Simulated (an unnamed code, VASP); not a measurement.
# Sc in VASP and in the unnamed code

INCAR

```
SYSTEM = Sc
PREC     = Accurate       ! precision mode
ENCUT    = 500            ! plane-wave cutoff, eV
EDIFF    = 1E-7           ! SCF threshold, eV
ISMEAR   = 0              ! smearing method
SIGMA    = 0.1            ! smearing width, eV
LREAL    = .FALSE.        ! projectors in reciprocal space
LASPH    = .TRUE.         ! aspherical terms in the spheres
NELM     = 120            ! most SCF steps
ALGO     = Normal         ! electronic algorithm
ISIF     = 3              ! what is computed and relaxed
LWAVE    = .FALSE.        ! write WAVECAR
LCHARG   = .FALSE.        ! write CHGCAR
GGA      = PS             ! functional
IBRION   = 2              ! ionic algorithm
NSW      = 80             ! ionic steps
EDIFFG   = -0.05          ! ionic threshold
GGA_COMPAT= .FALSE.      
NELMIN   = 4
```

File KPOINTS:

```
Automatic mesh
0
G
  6 6 4
  0 0 0
```

The input POSCAR:

```
Sc
1.0
    3.0251956938      0.0000000000      0.0000000000
   -1.5125978469      2.6198963222      0.0000000000
    0.0000000000      0.0000000000      4.7884691682
Sc
2
Direct
    0.3333333333      0.6666666667      0.2500000000
    0.6666666667      0.3333333333      0.7500000000
```

Input for the unnamed code:

```yaml
crystal:
  lattice:
    - [3.0251956938, 0.0, 0.0]
    - [-1.5125978469, 2.6198963222, 0.0]
    - [0.0, 0.0, 4.7884691682]
  atoms:
    - { symbol: Sc, position: [0.3333333333, 0.6666666667, 0.25] }
    - { symbol: Sc, position: [0.6666666667, 0.3333333333, 0.75] }
basis:
  ecutwfc: 420
kpoints:
  mp_grid: { grid: [6, 6, 4] }
hamiltonian:
  xc: pbesol
scf:
  occupations: { method: gaussian, width: 0.1 }
output:
  forces: true
  stress: true
  eigenvalues: true
relax:
  adjacent_minimum: "off"
  f_tol: 0.05
  max_steps: 60
  cell: { stress_tol: 0.5 }
```

Alike in both runs: task relaxation of cell and atoms; functional PBEsol; k mesh 6 × 6 × 4; occupations gaussian, width 0.1 eV; no spin polarisation.

|  | VASP | unnamed code |
| --- | --- | --- |
| version | VASP 6.6.1 | unnamed code |
| potentials or method | VASP PAW PBE potentials, release 64 (Sc_sv), cutoff 500 eV | scalar-relativistic, plane waves, PAW |
| valence electrons in the cell | 22 | 22 |

```tsv
	VASP	unnamed code	unnamed code less VASP
gap on the k mesh at the Fermi level, each at its own relaxed structure (eV)	none	none	-
relaxed volume (Å³/atom)	23.70	23.55	-0.143
relaxed cell length with the largest relative difference (Å)	5.061	5.050	-0.0109
```

VASP's potentials were made for PBE, not for PBEsol. A gap of «none» marks a metal or a gap that the smearing closes.

The k mesh is coarse, so the values compare programs but aren't converged. Noted on VASP's run: the volume moved by over 15 %.

Time and hardware:

- unnamed code: 5.3 s of wall time on 1 thread of an Arm Neoverse V1, started by `dft run input.yaml --threads 1 --pin off --max-ram 2560MiB --backend cpu --events-out ev --progress --plain --runs-dir out`.

Each time is that of a single run on a shared host, so it is rough. The unnamed code's time covers its whole relaxation, of 5 steps. The unnamed code was a development build.
